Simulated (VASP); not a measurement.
# TiBAsS2 (an interface model) in VASP: single point with r2SCAN+rVV10

Aim: the single point of TiBAsS2 (an interface model) with r2SCAN+rVV10.

All numbers are computed with VASP 6.6.1; they aren't measurements. Logs are shortened: lines on timing, memory, paths and dates and some standing lists are left out, and cuts for length are marked.

## (1) The cell of the first run

The cell holds layers of an interface, 5 atoms: a = 3.387 Å, b = 3.387 Å, c = 21.060 Å, α = 90.00°, β = 90.00°, γ = 120.00°.

## (2) Single point, r2SCAN+rVV10

Input file POSCAR:

```
TiBAsS2
1.0
    3.3872458982      0.0000000000      0.0000000000
   -1.6936229491      2.9334409967      0.0000000000
    0.0000000000      0.0000000000     21.0600000000
S Ti B As
2 1 1 1
Direct
    0.3333333333      0.6666666667      0.3533447609
    0.6666666667      0.3333333333      0.4879802416
    0.0000000000      0.0000000000      0.4204380575
    0.3333333333      0.6666666667      0.6492616897
    0.0000000000      0.0000000000      0.6488043103
```

Input file INCAR.step1:

```
SYSTEM = TiBAsS2
  PREC = Accurate
  ENCUT = 460
  ISMEAR = 0
  SIGMA = 0.04
  LREAL = .False.
  LASPH = .True.
  NELM = 120
  LDIPOL = .True.
  IDIPOL = 3
  DIPOL = 0.5 0.5 0.512
  NBANDS = 24
  GGA = PE
  ALGO = Normal
  EDIFF = 1E-5
  LWAVE = .True.
  LCHARG = .False.
  GGA_COMPAT = .False.
  NELMDL = -8
```

Input file INCAR.step2:

```
SYSTEM = TiBAsS2
  PREC = Accurate
  ENCUT = 460
  EDIFF = 1E-6
  ISMEAR = 0
  SIGMA = 0.04
  LREAL = .False.
  LASPH = .True.
  NELM = 120
  ALGO = Normal
  ISIF = 2
  LWAVE = .False.
  LCHARG = .False.
  LDIPOL = .True.
  IDIPOL = 3
  DIPOL = 0.5 0.5 0.512
  METAGGA = R2SCAN
  LMIXTAU = .True.
  LUSE_VDW = .True.
  IVDW_NL = 2
  BPARAM = 11.95
  CPARAM = 0.0093
  NBANDS = 24
  ISTART = 1
  GGA_COMPAT = .False.
```

Input file KPOINTS:

```
regular mesh
0
Gamma
  12 12 1
  0 0 0
```

Potentials or basis: VASP PAW PBE potentials, release 64 (S, Ti_sv, B, As).

Started as:

```console
cat potpaw_PBE.64/S/POTCAR potpaw_PBE.64/Ti_sv/POTCAR potpaw_PBE.64/B/POTCAR potpaw_PBE.64/As/POTCAR > POTCAR
cp INCAR.step1 INCAR
mpirun -np 1 vasp_std > vasp.out
cp INCAR.step2 INCAR
mpirun -np 1 vasp_std > vasp.out
```

OUTCAR:

```text
SYSTEM = TiBAsS2
   PREC = Accurate
   ENCUT = 460
   EDIFF = 1E-6
   ISMEAR = 0
   LREAL = .False.
   LASPH = .True.
   NELM = 120
   ISIF = 2
   METAGGA = R2SCAN
   IVDW_NL = 2
   BPARAM = 11.95
   ISTART = 1

 ion  position               nearest neighbor table
   1  0.333  0.667  0.353-   3 2.41   3 2.41   3 2.41
   2  0.667  0.333  0.488-   3 2.42   3 2.42   3 2.42
   3  0.000  0.000  0.420-   1 2.41   1 2.41   1 2.41   2 2.42   2 2.42   2 2.42
   4  0.333  0.667  0.649-   5 1.96   5 1.96   5 1.96
   5  0.000  0.000  0.649-   4 1.96   4 1.96   4 1.96

  LATTYP: Found a hexagonal cell.
 ALAT       =     3.3872458982
 C/A-ratio  =     6.2174405499

  Lattice vectors:

 A1 = (   3.3872458982,   0.0000000000,   0.0000000000)
 A2 = (  -1.6936229491,   2.9334409967,   0.0000000000)
 A3 = (   0.0000000000,   0.0000000000,  21.0600000000)

Analysis of symmetry for initial positions (statically):
=====================================================================
 Subroutine PRICEL returns:
 Original cell was already a primitive cell.

 Routine SETGRP: Setting up the symmetry group for a
 hexagonal supercell.

 Subroutine GETGRP returns: Found  6 space group operations
 (whereof  6 operations were pure point group operations)
 out of a pool of 24 trial point group operations.

The static configuration has the point symmetry C_3v.

Analysis of symmetry for dynamics (positions and initial velocities):
=====================================================================
 Subroutine PRICEL returns:
 Original cell was already a primitive cell.

 Routine SETGRP: Setting up the symmetry group for a
 hexagonal supercell.

 Subroutine GETGRP returns: Found  6 space group operations
 (whereof  6 operations were pure point group operations)
 out of a pool of 24 trial point group operations.

The dynamic configuration has the point symmetry C_3v.

 Subroutine INISYM returns: Found  6 space group operations
 (whereof  6 operations are pure point group operations),
 and found     1 'primitive' translations

----------------------------------------------------------------------------------------

                                     Primitive cell

  volume of cell :     209.2582

  direct lattice vectors                    reciprocal lattice vectors
     3.387245898  0.000000000  0.000000000     0.295225097  0.170448289  0.000000000
    -1.693622949  2.933440997  0.000000000     0.000000000  0.340896579  0.000000000
     0.000000000  0.000000000 21.060000000     0.000000000  0.000000000  0.047483381

  length of vectors
     3.387245898  3.387245898 21.060000000     0.340896579  0.340896579  0.047483381

  position of ions in fractional coordinates (direct lattice)
     0.333333333  0.666666667  0.353344761
     0.666666667  0.333333333  0.487980242
     0.000000000  0.000000000  0.420438058
     0.333333333  0.666666667  0.649261690
     0.000000000  0.000000000  0.648804310

  ion indices of the primitive-cell ions
   primitive index   ion index
                 1           1
                 2           2
                 3           3
                 4           4
                 5           5

----------------------------------------------------------------------------------------

 KPOINTS: regular mesh

Automatic generation of k-mesh.
 Grid dimensions read from file:
 generate k-points for:   12   12    1

 Generating k-lattice:

  Cartesian coordinates                     Fractional coordinates (reciprocal lattice)
     0.024602091  0.014204024  0.000000000     0.083333333  0.000000000  0.000000000
     0.000000000  0.028408048  0.000000000     0.000000000  0.083333333  0.000000000
     0.000000000  0.000000000  0.047483381     0.000000000  0.000000000  1.000000000

  Length of vectors
     0.028408048  0.028408048  0.047483381

  Shift w.r.t. Gamma in fractional coordinates (k-lattice)
     0.000000000  0.000000000  0.000000000

 Subroutine IBZKPT returns following result:
 ===========================================

 Found     19 irreducible k-points:

 Following reciprocal coordinates:
            Coordinates               Weight
  0.000000  0.000000  0.000000      1.000000
  0.083333 -0.000000  0.000000      6.000000
  0.166667 -0.000000  0.000000      6.000000
  0.250000 -0.000000  0.000000      6.000000
  0.333333 -0.000000  0.000000      6.000000
  0.416667 -0.000000  0.000000      6.000000
[... 11 lines left out ...]
  0.333333  0.250000  0.000000     12.000000
  0.333333  0.333333  0.000000      2.000000
   k-points           NKPTS =     19   k-points in BZ     NKDIM =     19   number of bands    NBANDS=     24
   number of dos      NEDOS =    301   number of ions     NIONS =      5
   total plane-waves  NPLWV =  86400
   dimension x,y,z NGX =    24 NGY =   24 NGZ =  150
   dimension x,y,z NGXF=    48 NGYF=   48 NGZF=  300
   ions per type =               2   1   1   1
   NGX,Y,Z   is equivalent  to a cutoff of  11.78, 11.78, 11.84 a.u.
   NGXF,Y,Z  is equivalent  to a cutoff of  23.56, 23.56, 23.68 a.u.
 SYSTEM =  TiBAsS2
   PREC   = accura    normal or accurate (medium, high low for compatibility)
   ISTART =      1    job   : 0-new  1-cont  2-samecut
   ICHARG =      0    charge: 1-file 2-atom 10-const
   ISPIN  =      1    spin polarized calculation?
   LNONCOLLINEAR =      F non collinear calculations
   LSORBIT =      F    spin-orbit coupling
   LASPH  =      T    aspherical Exc in radial PAW
   ENCUT  =  460.0 eV  33.81 Ry    5.81 a.u.   5.92  5.92 36.83*2*pi/ulx,y,z
   NELM   =    120;   NELMIN=  2; NELMDL=  0     # of ELM steps
   EDIFF  = 0.1E-05   stopping-criterion for ELM
   LREAL  =      F    real-space projection
[... 7 lines left out ...]
   TEBEG  =    0.0;   TEEND  =   0.0 temperature during run
   PSTRESS=    0.0 pullay stress
   NELECT =      32.0000    total number of electrons
   NUPDOWN=      -1.0000    fix difference up-down
   EMIN   =  10.00;   EMAX   =-10.00  energy-range for DOS
   EFERMI =   0.00;   METHOD = LEGACY
   ISMEAR =     0;   SIGMA  =   0.04  broadening in eV -4-tet -1-fermi 0-gaus
   EFERMI_NEDOS =   21; number of points for ismear=-14 and -15
   IALGO  =     38    algorithm
   IMIX   =      4    mixing-type and parameters
     AMIX     =   0.40;   BMIX     =  1.00
     AMIX_MAG =   1.60;   BMIX_MAG =  1.00
  volume/ion in A,a.u.               =      41.85       282.43
  Fermi-wavevector in a.u.,A,eV,Ry     =   0.875449  1.654358 10.427646  0.766410
  Thomas-Fermi vector in A             =   1.995121
   LORBIT       =      0    0 simple, 1 ext, 2 COOP (PROOUT), +10 PAW based schemes
   METAGGA = R2SCAN    functional components
   LHFCALC =     F    Hartree Fock is set to
   AEXX    =    0.0000 exact exchange contribution
   IVDW_NL    =     2    kernel type
   BPARAM     =11.9500
   IVDW    =     0    specifies the selected vdW correction
   LEPSILON=     F    determine dielectric tensor
   LRPA    =     F    only Hartree local field effects (RPA)
 non-spin polarized calculation
 Gauss-broadening in eV      SIGMA  =   0.04
  energy-cutoff  :      460.00
  volume of cell :      209.26
 maximum number of plane-waves:      4721
 NGX is ok and might be reduce to    24
   NGX = 11   NGY = 11   NGZ = 73

 number of electron      32.0000001 magnetization

 dipolmoment           0.000000      0.000000     -0.033938 electrons x Angstroem

 Free energy of the ion-electron system (eV)
  ---------------------------------------------------
  ext. energy  EPLUGINS =         0.00000000
  ---------------------------------------------------
  free energy    TOTEN  =       -54.03087016 eV

  energy without entropy =      -54.03009010  energy(sigma->0) =      -54.03048013

 E-fermi :  -1.0062     XC(G=0):  -4.9542

 val. band max:       -1.0076301748   @ k =   0.5000  -0.0000   0.0000
 cond. band min:      -0.9772016273   @ k =   0.3333   0.3333   0.0000
 fundamental gap:      0.0304285476
 Fermi energy:        -1.0061925369

 k-point     1 :       0.0000    0.0000    0.0000
  band No.  band energies     occupation
      1     -61.2719      2.00000
      2     -36.4544      2.00000
      3     -36.4073      2.00000
      4     -36.4073      2.00000
      5     -15.5548      2.00000
      6     -15.3860      2.00000
[... 16 lines left out ...]
     23       3.6566      0.00000
     24       4.1240      0.00000

 k-point     2 :       0.0833   -0.0000    0.0000
  band No.  band energies     occupation
      1     -61.2710      2.00000
      2     -36.4524      2.00000
      3     -36.4170      2.00000
      4     -36.4095      2.00000
      5     -15.4632      2.00000
      6     -15.2903      2.00000
[... 16 lines left out ...]
     23       3.7622      0.00000
     24       4.4476      0.00000

 k-point     3 :       0.1667   -0.0000    0.0000
  band No.  band energies     occupation
      1     -61.2685      2.00000
      2     -36.4474      2.00000
      3     -36.4430      2.00000
      4     -36.4154      2.00000
      5     -15.2023      2.00000
      6     -15.0050      2.00000
[... 16 lines left out ...]
     23       4.0956      0.00000
     24       5.1755      0.00000

 k-point     4 :       0.2500   -0.0000    0.0000
  band No.  band energies     occupation
      1     -61.2652      2.00000
      2     -36.4794      2.00000
      3     -36.4394      2.00000
      4     -36.4236      2.00000
      5     -14.8194      2.00000
      6     -14.5366      2.00000
[... 16 lines left out ...]
     23       4.1291      0.00000
     24       4.6779      0.00000

 k-point     5 :       0.3333   -0.0000    0.0000
  band No.  band energies     occupation
      1     -61.2618      2.00000
      2     -36.5149      2.00000
      3     -36.4319      2.00000
      4     -36.4317      2.00000
      5     -14.3989      2.00000
      6     -13.9539      2.00000
[... 16 lines left out ...]
     23       2.6492      0.00000
     24       5.3407      0.00000

 k-point     6 :       0.4167   -0.0000    0.0000
  band No.  band energies     occupation
      1     -61.2593      2.00000
      2     -36.5409      2.00000
      3     -36.4376      2.00000
      4     -36.4264      2.00000
      5     -14.0688      2.00000
      6     -13.7751      2.00000
[... 16 lines left out ...]
     23       2.8670      0.00000
     24       5.4928      0.00000
[... 244 lines left out ...]
 k-point    16 :       0.4167    0.1667    0.0000
  band No.  band energies     occupation
      1     -61.2576      2.00000
      2     -36.5379      2.00000
      3     -36.4625      2.00000
      4     -36.4228      2.00000
      5     -13.8405      2.00000
      6     -13.6946      2.00000
[... 16 lines left out ...]
     23       3.8272      0.00000
     24       6.3697      0.00000

 k-point    17 :       0.2500    0.2500    0.0000
  band No.  band energies     occupation
      1     -61.2584      2.00000
      2     -36.5227      2.00000
      3     -36.4677      2.00000
      4     -36.4245      2.00000
      5     -13.9315      2.00000
      6     -13.7639      2.00000
[... 16 lines left out ...]
     23       5.1327      0.00000
     24       6.2623      0.00000

 k-point    18 :       0.3333    0.2500    0.0000
  band No.  band energies     occupation
      1     -61.2572      2.00000
      2     -36.5239      2.00000
      3     -36.4824      2.00000
      4     -36.4219      2.00000
      5     -13.7609      2.00000
      6     -13.6967      2.00000
[... 16 lines left out ...]
     23       5.3842      0.00000
     24       6.2056      0.00000

 k-point    19 :       0.3333    0.3333    0.0000
  band No.  band energies     occupation
      1     -61.2567      2.00000
      2     -36.5062      2.00000
      3     -36.5059      2.00000
      4     -36.4209      2.00000
      5     -13.7016      2.00000
      6     -13.6699      2.00000
[... 16 lines left out ...]
     23       5.9638      0.00000
     24       6.0128      0.00000

------------------------ aborting loop because EDIFF is reached ----------------------------------------

 vacuum level on the upper side and lower side of the slab       (xc-potential included)        -0.272         0.329

  FORCE on cell =-STRESS in cart. coord.  units (eV):
  Direction    XX          YY          ZZ          XY          YZ          ZX
  --------------------------------------------------------------------------------------
  -------------------------------------------------------------------------------------
  Total       -0.1748059     -0.1748059     -0.0148402      0.0000000      0.0000000      0.0000000
  in kB       -1.3383947     -1.3383947     -0.1136234      0.0000000      0.0000000      0.0000000
  external PRESSURE =      -0.9301376 kB  Pullay stress =       0.0000000 kB

 VOLUME and BASIS-vectors are now :
 -----------------------------------------------------------------------------
  energy-cutoff  :      460.00
  volume of cell :      209.26
      direct lattice vectors                 reciprocal lattice vectors
     3.387245898  0.000000000  0.000000000     0.295225097  0.170448289  0.000000000
    -1.693622949  2.933440997  0.000000000     0.000000000  0.340896579  0.000000000
     0.000000000  0.000000000 21.060000000     0.000000000  0.000000000  0.047483381

 POSITION                                       TOTAL-FORCE (eV/Angst)
 -----------------------------------------------------------------------------------
     -0.00000      1.95563      7.44144        -0.000000      0.000000     -0.016605
      1.69362      0.97781     10.27686        -0.000000      0.000000      0.014495
      0.00000      0.00000      8.85443        -0.000000      0.000000     -0.001408
     -0.00000      1.95563     13.67345         0.000000     -0.000000      0.000940
      0.00000      0.00000     13.66382         0.000000      0.000000      0.002577
 -----------------------------------------------------------------------------------
    total drift:                               -0.000000      0.000001     -0.002877

  FREE ENERGIE OF THE ION-ELECTRON SYSTEM (eV)
  ---------------------------------------------------
  free  energy   TOTEN  =       -54.0308701647 eV

  energy  without entropy=      -54.0300901027  energy(sigma->0) =      -54.03048013

 vacuum level on the upper side and lower side of the slab         4.210         4.828
```

It took 18 min on 1 thread of Intel Xeon 8259CL, shared host; peak memory 0.67 GiB.

Results:

| Quantity | Value |
| --- | --- |
| Free energy | -54.0309 eV |
| Largest force | 0.017 eV/Å |
| Band gap on the k mesh | zero (bands 16 and 17 overlap by 0.03 eV) |

Forces in eV/Å, atoms in the order of the input:
```
S    0.000  0.000 -0.017
S    0.000  0.000  0.014
Ti   0.000  0.000 -0.001
B    0.000  0.000  0.001
As   0.000  0.000  0.003
```

Caveat: the PAW data sets were made with another functional, which shifts forces and pressure a little.

The gap in the log of VASP goes by the Fermi energy; the results here count the filled bands.